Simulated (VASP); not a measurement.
# Be3Cd2O3 (P3m1) in VASP: notebook, part 2 of 2

VASP 6.6.1.

## 5. Relaxation of cell and atoms, PBE

This run uses another cell than the first one, of 14.60 Å³/atom.

The input, INCAR:

```
SYSTEM = Be3Cd2O3
PREC     = Accurate       ! precision mode
ENCUT    = 600            ! plane-wave cutoff, eV
EDIFF    = 1E-7           ! SCF threshold, eV
ISMEAR   = 0              ! smearing method
SIGMA    = 0.1            ! smearing width, eV
LREAL    = .False.        ! projectors in reciprocal space
LASPH    = .True.         ! aspherical terms in the spheres
NELM     = 120            ! most SCF steps
ALGO     = Normal         ! electronic algorithm
ISIF     = 3              ! what is computed and relaxed
LWAVE    = .False.        ! write WAVECAR
LCHARG   = .False.        ! write CHGCAR
GGA      = PE             ! functional
IBRION   = 2              ! ionic algorithm
NSW      = 100            ! ionic steps
EDIFFG   = -0.01          ! ionic threshold
GGA_COMPAT= .False.      
NELMIN   = 4
```

The input, KPOINTS:

```
regular mesh
0
Gamma
  12 12 2
  0 0 0
```

The input, POSCAR:

```
Be3Cd2O3
1.0
    2.7609985840      0.0000000000      0.0000000000
   -1.3804992920      2.3910949136      0.0000000000
    0.0000000000      0.0000000000     17.6919893671
Be Cd O
3 2 3
Direct
    0.3333333333      0.6666666667      0.4348440325
    0.6666666667      0.3333333333      0.5653372265
    0.3333333333      0.6666666667      0.9999603756
    0.0000000000      0.0000000000      0.2119191145
    0.0000000000      0.0000000000      0.7878967918
    0.6666666667      0.3333333333      0.4316753448
    0.3333333333      0.6666666667      0.5684727866
    0.6666666667      0.3333333333      0.9998943276
```

Potentials or basis: VASP PAW PBE potentials, release 64 (Be, Cd, O).

Started as:

```bash
cat potpaw_PBE.64/Be/POTCAR potpaw_PBE.64/Cd/POTCAR potpaw_PBE.64/O/POTCAR > POTCAR
mpirun -np 1 vasp_std > vasp.out
```

OUTCAR:

```text
SYSTEM = Be3Cd2O3
   PREC = Accurate
   ENCUT = 600
   EDIFF = 1E-7
   ISMEAR = 0
   LREAL = .False.
   LASPH = .True.
   NELM = 120
   ISIF = 3
   GGA = PE
   IBRION = 2
   NSW = 100
   EDIFFG = -0.01
   NELMIN = 4

 ion  position               nearest neighbor table
   1  0.333  0.667  0.435-   6 1.60   6 1.60   6 1.60
   2  0.667  0.333  0.565-   7 1.60   7 1.60   7 1.60
   3  0.333  0.667  1.000-   8 1.59   8 1.59   8 1.59
   4  0.000  0.000  0.212-
   5  0.000  0.000  0.788-
   6  0.667  0.333  0.432-   1 1.60   1 1.60   1 1.60
   7  0.333  0.667  0.568-   2 1.60   2 1.60   2 1.60
   8  0.667  0.333  1.000-   3 1.59   3 1.59   3 1.59

  LATTYP: Found a hexagonal cell.
 ALAT       =     2.7609985840
 C/A-ratio  =     6.4078226876

  Lattice vectors:

 A1 = (   2.7609985840,   0.0000000000,   0.0000000000)
 A2 = (  -1.3804992920,   2.3910949136,   0.0000000000)
 A3 = (   0.0000000000,   0.0000000000,  17.6919893671)

Analysis of symmetry for initial positions (statically):
=====================================================================
 Subroutine PRICEL returns:
 Original cell was already a primitive cell.

 Routine SETGRP: Setting up the symmetry group for a
 hexagonal supercell.

 Subroutine GETGRP returns: Found  6 space group operations
 (whereof  6 operations were pure point group operations)
 out of a pool of 24 trial point group operations.

The static configuration has the point symmetry C_3v.

Analysis of symmetry for dynamics (positions and initial velocities):
=====================================================================
 Subroutine PRICEL returns:
 Original cell was already a primitive cell.

[... 157 lines left out ...]
   NGX = 11   NGY = 11   NGZ = 71

--------------------------------------- Ionic step        1  -------------------------------------------

 number of electron      48.0000002 magnetization

 Free energy of the ion-electron system (eV)
  ---------------------------------------------------
  ext. energy  EPLUGINS =         0.00000000
  ---------------------------------------------------
  free energy    TOTEN  =       -42.65862366 eV

  energy without entropy =      -42.65304162  energy(sigma->0) =      -42.65583264

------------------------ aborting loop because EDIFF is reached ----------------------------------------

  FORCE on cell =-STRESS in cart. coord.  units (eV):
  Direction    XX          YY          ZZ          XY          YZ          ZX
  --------------------------------------------------------------------------------------
  -------------------------------------------------------------------------------------
  Total       -1.1247273     -1.1247273      0.4120360      0.0000000      0.0000000      0.0000000
  in kB      -15.4283023    -15.4283023      5.6520506      0.0000000      0.0000000      0.0000000
  external PRESSURE =      -8.4015180 kB  Pullay stress =       0.0000000 kB
[... 107 lines left out ...]
  FREE ENERGIE OF THE ION-ELECTRON SYSTEM (eV)
  ---------------------------------------------------
  free  energy   TOTEN  =       -42.6639738326 eV

  energy  without entropy=      -42.6589088012  energy(sigma->0) =      -42.66144132

[... ionic steps 4 to 12 ...]

--------------------------------------- Ionic step       13  -------------------------------------------

 number of electron      48.0000006 magnetization

------------------------ aborting loop because EDIFF is reached ----------------------------------------
[... 79 lines left out ...]
--------------------------------------- Ionic step       15  -------------------------------------------

 number of electron      48.0000007 magnetization

 Free energy of the ion-electron system (eV)
  ---------------------------------------------------
  ext. energy  EPLUGINS =         0.00000000
  ---------------------------------------------------
  free energy    TOTEN  =       -42.68910686 eV

  energy without entropy =      -42.68613556  energy(sigma->0) =      -42.68762121

 E-fermi :   1.9491     XC(G=0):  -8.7148

 val. band max:        1.7393431174   @ k =   0.1667   0.0000   0.0000
 cond. band min:       2.0146242876   @ k =   0.4167   0.1667   0.5000
 fundamental gap:      0.2752811701
 Fermi energy:         1.9490906392

 k-point     1 :       0.0000    0.0000    0.0000
  band No.  band energies     occupation
      1     -18.3082      2.00000
      2     -17.9353      2.00000
      3     -17.9087      2.00000
      4      -8.8082      2.00000
      5      -8.8080      2.00000
      6      -7.8357      2.00000
[... 757 lines left out ...]
     28       7.2341      0.00000
     29       7.7365      0.00000

 [... further k-points ...]

------------------------ aborting loop because EDIFF is reached ----------------------------------------

  FORCE on cell =-STRESS in cart. coord.  units (eV):
  Direction    XX          YY          ZZ          XY          YZ          ZX
  --------------------------------------------------------------------------------------
  -------------------------------------------------------------------------------------
  Total        0.0509872      0.0509872      0.0377273      0.0000000     -0.0000000      0.0000000
  in kB        0.6435254      0.6435254      0.4761678      0.0000000     -0.0000000      0.0000000
  external PRESSURE =       0.5877395 kB  Pullay stress =       0.0000000 kB
[... 23 lines left out ...]
  FREE ENERGIE OF THE ION-ELECTRON SYSTEM (eV)
  ---------------------------------------------------
  free  energy   TOTEN  =       -42.6891068640 eV

  energy  without entropy=      -42.6861355602  energy(sigma->0) =      -42.68762121

 reached required accuracy - stopping structural energy minimisation
```

OSZICAR:

```text
N       E                     dE             d eps       ncg     rms          rms(c)
DAV:   1     0.390886929369E+03    0.39089E+03   -0.26457E+04  2204   0.173E+03
DAV:   2    -0.169462175747E+02   -0.40783E+03   -0.38456E+03  2523   0.411E+02
DAV:   3    -0.478235346637E+02   -0.30877E+02   -0.30702E+02  2665   0.122E+02
[... 176 lines left out ...]
DAV:   3    -0.426891231163E+02    0.38093E-04   -0.48719E-05  2564   0.445E-02    0.221E-02
DAV:   4    -0.426891084294E+02    0.14687E-04   -0.19895E-05  2569   0.298E-02    0.690E-03
DAV:   5    -0.426891072003E+02    0.12291E-05   -0.84316E-06  2559   0.133E-02    0.446E-03
DAV:   6    -0.426891069112E+02    0.28903E-06   -0.30021E-06  2574   0.648E-03    0.237E-03
DAV:   7    -0.426891068640E+02    0.47242E-07   -0.25265E-07  1917   0.290E-03
  15 F= -.42689107E+02 E0= -.42687621E+02  d E =-.170553E-03
```

CONTCAR:

```text
Be3Cd2O3
   1.00000000000000
     2.7423474877111729    0.0000000000000000    0.0000000000000000
    -1.3711737438555864    2.3749425904045576   -0.0000000000000000
    -0.0000000000000000    0.0000000000000000   19.4908447656639758
  Be              Cd              O
     3     2     3
Direct
     0.3333333332999970    0.6666666667000030    0.4333790598231852
     0.6666666667000030    0.3333333332999970    0.5667625157169751
     0.3333333332999970    0.6666666667000030    0.9999355481010452
     0.0000000000000000    0.0000000000000000    0.2132292339367227
     0.0000000000000000    0.0000000000000000    0.7866512444922945
     0.6666666667000030    0.3333333332999970    0.4319306511999414
     0.3333333332999970    0.6666666667000030    0.5682009065788861
     0.6666666667000030    0.3333333332999970    0.9999108400509479

  0.00000000E+00  0.00000000E+00  0.00000000E+00
  0.00000000E+00  0.00000000E+00  0.00000000E+00
  0.00000000E+00  0.00000000E+00  0.00000000E+00
  0.00000000E+00  0.00000000E+00  0.00000000E+00
  0.00000000E+00  0.00000000E+00  0.00000000E+00
  0.00000000E+00  0.00000000E+00  0.00000000E+00
  0.00000000E+00  0.00000000E+00  0.00000000E+00
  0.00000000E+00  0.00000000E+00  0.00000000E+00
```

Run time: 33 min. Hardware: 1 thread of Oxide Virtual Turin-like, shared host; peak memory 0.35 GiB.

What came out:

```yaml
Free_energy: -42.6891 eV
Relaxed_volume: 15.87 Å³/atom
Relaxed_cell: a = 2.742 Å, b = 2.742 Å, c = 19.491 Å, α = 90.00°, β = 90.00°, γ = 120.00°
Space_group_after_relaxing_to_0.1_Å: P3m1 (No. 156)
Energy_gained_by_relaxing: 3.8 meV/atom
Ionic_steps: 15
Pressure_after_relaxing: 0.1 GPa
Largest_force_after_relaxing: 0.004 eV/Å
Band_gap_on_the_k_mesh: zero (bands 24 and 25 overlap by 4.26 eV)
```

Forces in eV/Å, atoms in the order of the input:
```
Be   0.000  0.000 -0.004
Be   0.000  0.000  0.003
Be   0.000  0.000 -0.004
Cd   0.000  0.000  0.004
Cd   0.000  0.000 -0.003
O    0.000  0.000  0.001
O    0.000  0.000 -0.001
O    0.000  0.000  0.004
```

The path:
```csv
step,energy change (eV),largest force (eV/Å),pressure (GPa),volume (Å³)
1,0.0000,0.0377,-0.84,116.80
2,-0.0037,0.0290,0.99,115.51
3,-0.0054,0.0265,0.32,115.97
4,-0.0069,0.0201,0.31,116.29
5,-0.0112,0.0229,0.28,117.28
6,-0.0177,0.0807,0.25,119.25
7,-0.0231,0.2116,0.27,123.17
8,-0.0248,0.1813,0.19,123.64
9,-0.0284,0.0910,-0.02,125.04
10,-0.0291,0.0921,-0.41,127.86
11,-0.0298,0.0264,-0.25,126.68
12,-0.0303,0.0346,-0.03,126.80
13,-0.0303,0.0369,0.03,126.84
14,-0.0304,0.0204,0.04,126.89
15,-0.0305,0.0038,0.06,126.94
```

Final structure:
```
Be Cd O
1.0
     2.74235    0.00000    0.00000
    -1.37117    2.37494    0.00000
     0.00000    0.00000   19.49084
Be Cd O
3 2 3
Direct
  0.33333 0.66667 0.43338
  0.66667 0.33333 0.56676
  0.33333 0.66667 0.99994
  0.00000 0.00000 0.21323
  0.00000 0.00000 0.78665
  0.66667 0.33333 0.43193
  0.33333 0.66667 0.56820
  0.66667 0.33333 0.99991
```

## 6. Summary

```csv
task,cell,gap on the mesh (eV),pressure (GPa),relaxed volume (Å³/atom),largest force (eV/Å)
relaxation of shape and atoms at fixed volume,"relaxed from a = 2.779, b = 2.779, c = 17.529 Å, angles 90.0, 90.0, 120.0°, 8 atoms, atomic positions A",none,-0.3,14.65,0.01
relaxation of shape and atoms at fixed volume,"relaxed from a = 2.778, b = 2.778, c = 18.050 Å, angles 90.0, 90.0, 120.0°, 8 atoms, atomic positions B",none,-0.3,15.08,0.01
relaxation of shape and atoms at fixed volume,"relaxed from a = 2.788, b = 2.788, c = 18.600 Å, angles 90.0, 90.0, 120.0°, 8 atoms, atomic positions C",none,-0.3,15.65,0.01
relaxation of cell and atoms,"relaxed from a = 2.761, b = 2.761, c = 17.692 Å, angles 90.0, 90.0, 120.0°, 8 atoms, atomic positions D",none,0.1,15.87,-
```

Alike in all rows: level PBE; potentials or basis VASP PAW PBE potentials, release 64 (Be, Cd, O); no spin polarisation; k mesh 12 × 12 × 2; cutoff (eV) 600; smearing gaussian 0.1 eV.

Absolute energies hang on the potentials; compare differences alone.

The gap in the log of VASP goes by the Fermi energy; the results here count the filled bands.